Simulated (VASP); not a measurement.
# InGaSeS4 in VASP: a series of runs

InGaSeS4 is run at these levels: PBE; tasks: single point.

Program: VASP 6.6.1. These are calculated values, not measurements. Logs are shortened: lines on timing, memory, paths and dates and some standing lists are left out, and cuts for length are marked.

## 1. The cell of the first run

The structure is tetragonal, space group P4/mmm (No. 123). Conventional cell: a = 5.295 Å, b = 5.295 Å, c = 5.232 Å, α = 90.00°, β = 90.00°, γ = 90.00°. Within 3.5 Å of In (site symmetry 4/mmm) lie 4 S at 2.65 Å. Within 3.5 Å of Ga (site symmetry 4/mmm) lie 2 Se at 2.62 Å and 4 S at 2.65 Å. Se (site symmetry 4/mmm) has 2 Ga at 2.62 Å and 4 S at 2.65 Å within 3.5 Å. S (site symmetry mmm) has 2 S at 2.62 Å and 2 Se at 2.65 Å within 3.5 Å. S (site symmetry mmm) has 2 S at 2.62 Å and 2 In at 2.65 Å and 2 Ga at 2.65 Å within 3.5 Å.

The cell was generated, and may not be a known phase.

## 2. Single point, PBE

Contents of INCAR:

```
PREC = Accurate ; ENCUT = 500
EDIFF = 1E-6 ; ISMEAR = 0
SIGMA = 0.15 ; LREAL = False
LASPH = True ; NELM = 120
ALGO = Normal ; ISIF = 2
LWAVE = False ; LCHARG = False
GGA = PE ; NBANDS = 37
GGA_COMPAT = False
```

Contents of KPOINTS:

```
regular mesh
0
Gamma
  2 2 2
```

Contents of POSCAR:

```
InGaSeS4
1.0
    5.2951857559      0.0000000000      0.0000000000
    0.0000000000      5.2951857559      0.0000000000
    0.0000000000      0.0000000000      5.2316638339
In Ga Se S
1 1 1 4
Direct
    0.0000000000      0.0000000000      0.5000000000
    0.5000000000      0.5000000000      0.5000000000
    0.5000000000      0.5000000000      0.0000000000
    0.0000000000      0.5000000000      0.0000000000
    0.5000000000      0.0000000000      0.0000000000
    0.0000000000      0.5000000000      0.5000000000
    0.5000000000      0.0000000000      0.5000000000
```

Potentials or basis: VASP PAW PBE potentials, release 64 (In_d, Ga_d, Se, S).

The run is started by

```
> cat potpaw_PBE.64/In_d/POTCAR potpaw_PBE.64/Ga_d/POTCAR potpaw_PBE.64/Se/POTCAR potpaw_PBE.64/S/POTCAR > POTCAR
> mpirun -np 1 vasp_std > vasp.out
```

OUTCAR:

```text
PREC = Accurate
   ENCUT = 500
   EDIFF = 1E-6
   ISMEAR = 0
   LREAL = False
   LASPH = True
   NELM = 120
   ISIF = 2
   GGA = PE

 ion  position               nearest neighbor table
   1  0.000  0.000  0.500-   6 2.65   7 2.65   6 2.65   7 2.65
   2  0.500  0.500  0.500-   3 2.62   3 2.62   7 2.65   6 2.65   7 2.65   6 2.65
   3  0.500  0.500  0.000-   2 2.62   2 2.62   5 2.65   4 2.65   5 2.65   4 2.65
   4  0.000  0.500  0.000-   6 2.62   6 2.62   3 2.65   3 2.65
   5  0.500  0.000  0.000-   7 2.62   7 2.62   3 2.65   3 2.65
   6  0.000  0.500  0.500-   4 2.62   4 2.62   1 2.65   2 2.65   1 2.65   2 2.65
   7  0.500  0.000  0.500-   5 2.62   5 2.62   1 2.65   2 2.65   2 2.65   1 2.65

  LATTYP: Found a simple tetragonal cell.
 ALAT       =     5.2951857559
 C/A-ratio  =     0.9880038350

  Lattice vectors:

 A1 = (   5.2951857559,   0.0000000000,   0.0000000000)
 A2 = (   0.0000000000,   5.2951857559,   0.0000000000)
 A3 = (   0.0000000000,   0.0000000000,   5.2316638339)

Analysis of symmetry for initial positions (statically):
=====================================================================
 Subroutine PRICEL returns:
 Original cell was already a primitive cell.

 Routine SETGRP: Setting up the symmetry group for a
 simple tetragonal supercell.

 Subroutine GETGRP returns: Found 16 space group operations
 (whereof 16 operations were pure point group operations)
 out of a pool of 16 trial point group operations.

The static configuration has the point symmetry D_4h.

Analysis of symmetry for dynamics (positions and initial velocities):
=====================================================================
 Subroutine PRICEL returns:
 Original cell was already a primitive cell.

 Routine SETGRP: Setting up the symmetry group for a
 simple tetragonal supercell.

 Subroutine GETGRP returns: Found 16 space group operations
 (whereof 16 operations were pure point group operations)
 out of a pool of 16 trial point group operations.

The dynamic configuration has the point symmetry D_4h.

 Subroutine INISYM returns: Found 16 space group operations
 (whereof 16 operations are pure point group operations),
 and found     1 'primitive' translations

----------------------------------------------------------------------------------------

                                     Primitive cell

[... 83 lines left out ...]
   EDIFFG = 0.1E-04   stopping-criterion for IOM
   NSW    =      0    number of steps for IOM
   IBRION =     -1    ionic relax: 0-MD 1-quasi-New 2-CG
   NFREE  =      0    steps in history (QN), initial steepest desc. (CG)
   ISIF   =      2    stress and relaxation
   ISYM   =      2    0-nonsym 1-usesym 2-fastsym
   POTIM  = 0.5000    time-step for ionic-motion
   TEBEG  =    0.0;   TEEND  =   0.0 temperature during run
   PSTRESS=    0.0 pullay stress
   NELECT =      56.0000    total number of electrons
   NUPDOWN=      -1.0000    fix difference up-down
   EMIN   =  10.00;   EMAX   =-10.00  energy-range for DOS
   EFERMI =   0.00;   METHOD = LEGACY
   ISMEAR =     0;   SIGMA  =   0.15  broadening in eV -4-tet -1-fermi 0-gaus
   EFERMI_NEDOS =   21; number of points for ismear=-14 and -15
   IALGO  =     38    algorithm
   IMIX   =      4    mixing-type and parameters
     AMIX     =   0.40;   BMIX     =  1.00
     AMIX_MAG =   1.60;   BMIX_MAG =  1.00
  volume/ion in A,a.u.               =      20.96       141.42
  Fermi-wavevector in a.u.,A,eV,Ry     =   1.187600  2.244238 19.189564  1.410393
  Thomas-Fermi vector in A             =   2.323748
   LORBIT       =      0    0 simple, 1 ext, 2 COOP (PROOUT), +10 PAW based schemes
   GGA     = PE    functional components
   LHFCALC =     F    Hartree Fock is set to
   AEXX    =    0.0000 exact exchange contribution
   IVDW    =     0    specifies the selected vdW correction
   LEPSILON=     F    determine dielectric tensor
   LRPA    =     F    only Hartree local field effects (RPA)
 non-spin polarized calculation
 Gauss-broadening in eV      SIGMA  =   0.15
  energy-cutoff  :      500.00
  volume of cell :      146.69
 maximum number of plane-waves:      3759
 NGX is ok and might be reduce to    40

 number of electron      56.0000020 magnetization

 Free energy of the ion-electron system (eV)
  ---------------------------------------------------
  ext. energy  EPLUGINS =         0.00000000
  ---------------------------------------------------
  free energy    TOTEN  =       -25.43922768 eV

  energy without entropy =      -25.38623105  energy(sigma->0) =      -25.41272937

 E-fermi :   4.9821     XC(G=0):  -9.9469

 val. band max:        4.9497898635   @ k =   0.5000   0.0000   0.5000
 cond. band min:       5.0143900027   @ k =   0.5000   0.5000   0.5000
 fundamental gap:      0.0646001392
 Fermi energy:         4.9820572878

 k-point     1 :       0.0000    0.0000    0.0000
  band No.  band energies     occupation
      1     -10.5087      2.00000
      2     -10.3702      2.00000
      3     -10.1309      2.00000
      4     -10.0555      2.00000
      5     -10.0481      2.00000
      6     -10.0481      2.00000
[... 229 lines left out ...]
     36       8.6395      0.00000
     37       8.6577      0.00000

------------------------ aborting loop because EDIFF is reached ----------------------------------------

  FORCE on cell =-STRESS in cart. coord.  units (eV):
  Direction    XX          YY          ZZ          XY          YZ          ZX
  --------------------------------------------------------------------------------------
  -------------------------------------------------------------------------------------
  Total       -0.0989430     -0.0989430      0.1568565      0.0000000      0.0000000      0.0000000
  in kB       -1.0806704     -1.0806704      1.7132105      0.0000000      0.0000000      0.0000000
  external PRESSURE =      -0.1493768 kB  Pullay stress =       0.0000000 kB

 VOLUME and BASIS-vectors are now :
 -----------------------------------------------------------------------------
  energy-cutoff  :      500.00
  volume of cell :      146.69
      direct lattice vectors                 reciprocal lattice vectors
     5.295185756  0.000000000  0.000000000     0.188850788  0.000000000  0.000000000
     0.000000000  5.295185756  0.000000000     0.000000000  0.188850788  0.000000000
     0.000000000  0.000000000  5.231663834     0.000000000  0.000000000  0.191143780

 POSITION                                       TOTAL-FORCE (eV/Angst)
 -----------------------------------------------------------------------------------
      0.00000      0.00000      2.61583         0.000000      0.000000      0.000000
      2.64759      2.64759      2.61583         0.000000      0.000000      0.000000
      2.64759      2.64759      0.00000         0.000000      0.000000      0.000000
      0.00000      2.64759      0.00000         0.000000      0.000000      0.000000
      2.64759      0.00000      0.00000         0.000000      0.000000      0.000000
      0.00000      2.64759      2.61583         0.000000      0.000000      0.000000
      2.64759      0.00000      2.61583         0.000000      0.000000      0.000000
 -----------------------------------------------------------------------------------
    total drift:                               -0.000000      0.000000     -0.000000

  FREE ENERGIE OF THE ION-ELECTRON SYSTEM (eV)
  ---------------------------------------------------
  free  energy   TOTEN  =       -25.4392276807 eV

  energy  without entropy=      -25.3862310540  energy(sigma->0) =      -25.41272937
```

OSZICAR:

```text
N       E                     dE             d eps       ncg     rms          rms(c)
DAV:   1     0.535058478252E+03    0.53506E+03   -0.24198E+04   449   0.175E+03
DAV:   2     0.594047443613E+02   -0.47565E+03   -0.45596E+03   473   0.468E+02
DAV:   3    -0.215868446927E+02   -0.80992E+02   -0.77765E+02   553   0.163E+02
DAV:   4    -0.264979681411E+02   -0.49111E+01   -0.48645E+01   547   0.410E+01
DAV:   5    -0.266693784180E+02   -0.17141E+00   -0.17102E+00   611   0.810E+00    0.167E+01
DAV:   6    -0.255598696851E+02    0.11095E+01   -0.19935E+00   561   0.175E+01    0.109E+01
DAV:   7    -0.254487207433E+02    0.11115E+00   -0.78930E-01   622   0.694E+00    0.296E+00
DAV:   8    -0.254411199069E+02    0.76008E-02   -0.10996E-01   568   0.260E+00    0.923E-01
DAV:   9    -0.254387143443E+02    0.24056E-02   -0.29493E-02   578   0.142E+00    0.313E-01
DAV:  10    -0.254391428975E+02   -0.42855E-03   -0.53415E-03   563   0.660E-01    0.189E-01
DAV:  11    -0.254391674766E+02   -0.24579E-04   -0.64701E-04   636   0.202E-01    0.758E-02
DAV:  12    -0.254392240542E+02   -0.56578E-04   -0.13657E-04   598   0.843E-02    0.184E-02
DAV:  13    -0.254392263020E+02   -0.22479E-05   -0.14208E-05   649   0.328E-02    0.134E-02
DAV:  14    -0.254392278692E+02   -0.15672E-05   -0.28630E-06   444   0.114E-02    0.379E-03
DAV:  15    -0.254392276807E+02    0.18854E-06   -0.48468E-07   287   0.431E-03
   1 F= -.25439228E+02 E0= -.25412729E+02  d E =-.529966E-01
```

stdout:

```text
POSCAR found type information on POSCAR InGaSeS
 POSCAR found :  4 types and       7 ions
 scaLAPACK will be used
 LDA part: xc-table for (Slater+PW92), standard interpolation
 POSCAR, INCAR and KPOINTS ok, starting setup
 FFT: planning ... GRIDC
 FFT: planning ... GRID_SOFT
 FFT: planning ... GRID
 WAVECAR not read
 entering main loop
```

Run time: 32 s. Hardware: 1 thread of Intel Xeon (Emerald Rapids), shared host; peak memory 0.26 GiB.

What came out:

```
Free energy            : -25.4392 eV
Pressure               : 0.0 GPa
Band gap on the k mesh : zero (bands 28 and 29 overlap by 1.42 eV)
```

Levels at points of the mesh, in eV from the Fermi level:
| k point | band 24 | band 25 | band 26 | band 27 | band 28 | band 29 | band 30 | band 31 | band 32 | band 33 |
| --- | --- | --- | --- | --- | --- | --- | --- | --- | --- | --- |
| (0.00, 0.00, 0.00) | -2.84 | -2.57 | -2.52 | -0.18 | -0.18 | 3.49 | 3.96 | 4.08 | 4.38 | 4.39 |
| (0.50, 0.00, 0.00) | -1.45 | -1.16 | -0.64 | -0.07 | 0.98 | 0.99 | 2.61 | 3.79 | 3.82 | 4.18 |
| (0.50, 0.50, 0.00) | -0.98 | -0.98 | -0.57 | -0.27 | 0.59 | 1.54 | 2.46 | 2.76 | 2.89 | 2.89 |
| (0.00, 0.00, 0.50) | -2.16 | -1.32 | -1.21 | -0.77 | -0.77 | -0.43 | 2.31 | 2.41 | 4.53 | 4.67 |
| (0.50, 0.00, 0.50) | -1.59 | -1.29 | -0.77 | -0.69 | -0.52 | -0.03 | 0.83 | 2.50 | 3.43 | 3.60 |
| (0.50, 0.50, 0.50) | -1.01 | -0.77 | -0.77 | -0.58 | -0.58 | -0.33 | 0.03 | 2.28 | 2.28 | 2.88 |

Caveat: the k points lie up to 0.60 Å⁻¹ apart, too coarse for converged energies and pressures of a metal; spin-orbit coupling is left out, which moves the levels of the heavy elements.

## 3. Single point, PBE

This run uses another cell than the first one, of 27.73 Å³/atom.

Contents of INCAR:

```
  ALGO = Normal
  EDIFF = 1E-6
  ENCUT = 500
  GGA = PE
  GGA_COMPAT = F
  ISIF = 2
  ISMEAR = 0
  LASPH = T
  LCHARG = F
  LREAL = F
  LWAVE = F
  NBANDS = 37
  NELM = 120
  PREC = Accurate
  SIGMA = 0.15
```

Contents of KPOINTS:

```
k-points
0
Gamma
  3 3 2
```

Contents of POSCAR:

```
InGaSeS4
1.0
    5.0677599466      0.0000000000      0.0000000000
    0.0000000000      5.0677599466      0.0000000000
    0.0000000000      0.0000000000      7.5572564834
In Ga Se S
1 1 1 4
Direct
    0.0000000000      0.0000000000      0.0000000000
    0.5000000000      0.5000000000      0.0000000000
    0.5000000000      0.5000000000      0.5000000000
    0.0000000000      0.0000000000      0.3721444281
    0.0000000000      0.0000000000      0.6278555719
    0.0000000000      0.5000000000      0.0000000000
    0.5000000000      0.0000000000      0.0000000000
```

Potentials or basis: VASP PAW PBE potentials, release 64 (In_d, Ga_d, Se, S).

The run is started by

```
> cat potpaw_PBE.64/In_d/POTCAR potpaw_PBE.64/Ga_d/POTCAR potpaw_PBE.64/Se/POTCAR potpaw_PBE.64/S/POTCAR > POTCAR
> mpirun -np 1 vasp_std > vasp.out
```

OUTCAR:

```text
EDIFF = 1E-6
   ENCUT = 500
   GGA = PE
   ISIF = 2
   ISMEAR = 0
   LASPH = T
   LREAL = F
   NELM = 120
   PREC = Accurate

 ion  position               nearest neighbor table
   1  0.000  0.000  0.000-   6 2.53   7 2.53   6 2.53   7 2.53   4 2.81   5 2.81
   2  0.500  0.500  0.000-   6 2.53   7 2.53   7 2.53   6 2.53
   3  0.500  0.500  0.500-
   4  0.000  0.000  0.372-   5 1.93   1 2.81
   5  0.000  0.000  0.628-   4 1.93   1 2.81
   6  0.000  0.500  0.000-   1 2.53   2 2.53   1 2.53   2 2.53
   7  0.500  0.000  0.000-   1 2.53   2 2.53   2 2.53   1 2.53

  LATTYP: Found a simple tetragonal cell.
 ALAT       =     5.0677599466
 C/A-ratio  =     1.4912420010

  Lattice vectors:

 A1 = (   5.0677599466,   0.0000000000,   0.0000000000)
 A2 = (   0.0000000000,   5.0677599466,   0.0000000000)
 A3 = (   0.0000000000,   0.0000000000,   7.5572564834)

Analysis of symmetry for initial positions (statically):
=====================================================================
 Subroutine PRICEL returns:
 Original cell was already a primitive cell.

[... 165 lines left out ...]
 fundamental gap:      0.0268996881
 Fermi energy:         2.2817805828

 k-point     1 :       0.0000    0.0000    0.0000
  band No.  band energies     occupation
      1     -13.1447      2.00000
      2     -13.0815      2.00000
      3     -12.9375      2.00000
      4     -12.6306      2.00000
      5     -12.6306      2.00000
      6     -12.5970      2.00000
[... 229 lines left out ...]
     36       7.8917      0.00000
     37       7.9342      0.00000

------------------------ aborting loop because EDIFF is reached ----------------------------------------

  FORCE on cell =-STRESS in cart. coord.  units (eV):
  Direction    XX          YY          ZZ          XY          YZ          ZX
  --------------------------------------------------------------------------------------
  -------------------------------------------------------------------------------------
  Total       -0.0436247     -0.0436247     -0.1208493      0.0000000     -0.0000000      0.0000000
  in kB       -0.3601193     -0.3601193     -0.9976046      0.0000000     -0.0000000      0.0000000
  external PRESSURE =      -0.5726144 kB  Pullay stress =       0.0000000 kB

 VOLUME and BASIS-vectors are now :
 -----------------------------------------------------------------------------
  energy-cutoff  :      500.00
  volume of cell :      194.09
      direct lattice vectors                 reciprocal lattice vectors
     5.067759947  0.000000000  0.000000000     0.197325842  0.000000000  0.000000000
     0.000000000  5.067759947  0.000000000     0.000000000  0.197325842  0.000000000
     0.000000000  0.000000000  7.557256483     0.000000000  0.000000000  0.132323152

 POSITION                                       TOTAL-FORCE (eV/Angst)
 -----------------------------------------------------------------------------------
      0.00000      0.00000      0.00000         0.000000      0.000000      0.000000
      2.53388      2.53388      0.00000         0.000000      0.000000      0.000000
      2.53388      2.53388      3.77863         0.000000      0.000000      0.000000
      0.00000      0.00000      2.81239         0.000000     -0.000000      0.222915
      0.00000      0.00000      4.74487        -0.000000      0.000000     -0.222915
      0.00000      2.53388      0.00000         0.000000      0.000000      0.000000
      2.53388      0.00000      0.00000         0.000000      0.000000      0.000000
 -----------------------------------------------------------------------------------
    total drift:                               -0.000000      0.000000     -0.000000

  FREE ENERGIE OF THE ION-ELECTRON SYSTEM (eV)
  ---------------------------------------------------
  free  energy   TOTEN  =       -22.6605790037 eV

  energy  without entropy=      -22.5603789774  energy(sigma->0) =      -22.61047899
```

stdout:

```text
POSCAR found type information on POSCAR InGaSeS
 POSCAR found :  4 types and       7 ions
 scaLAPACK will be used
 LDA part: xc-table for (Slater+PW92), standard interpolation
 POSCAR, INCAR and KPOINTS ok, starting setup
 FFT: planning ... GRIDC
 FFT: planning ... GRID_SOFT
 FFT: planning ... GRID
 WAVECAR not read
 entering main loop
```

Run time: 71 s. Hardware: 1 thread of Intel Xeon (Emerald Rapids), shared host; peak memory 0.3 GiB.

Results:

* Free energy: -22.6606 eV
* Pressure: -0.1 GPa
* Largest force: 0.223 eV/Å
* Band gap on the k mesh: zero (bands 28 and 29 overlap by 0.30 eV)

Forces in eV/Å, atoms in the order of the input:
```
In   0.000  0.000  0.000
Ga   0.000  0.000  0.000
Se   0.000  0.000  0.000
S    0.000  0.000  0.223
S    0.000  0.000 -0.223
S    0.000  0.000  0.000
S    0.000  0.000  0.000
```

Levels at points of the mesh, in eV from the Fermi level:
| k point | band 24 | band 25 | band 26 | band 27 | band 28 | band 29 | band 30 | band 31 | band 32 | band 33 |
| --- | --- | --- | --- | --- | --- | --- | --- | --- | --- | --- |
| (0.00, 0.00, 0.00) | -2.77 | -1.49 | -0.72 | -0.53 | -0.19 | -0.19 | 0.16 | 0.16 | 2.25 | 4.72 |
| (0.00, 0.00, 0.50) | -2.50 | -1.75 | -1.50 | -0.36 | -0.02 | -0.02 | 0.15 | 0.15 | 3.75 | 5.01 |

Caveat: the k points lie up to 0.42 Å⁻¹ apart; spin-orbit coupling is left out, which moves the levels of the heavy elements.

(Part 1 of 2 ends here.)

The gap in the log of VASP goes by the Fermi energy; the results here count the filled bands.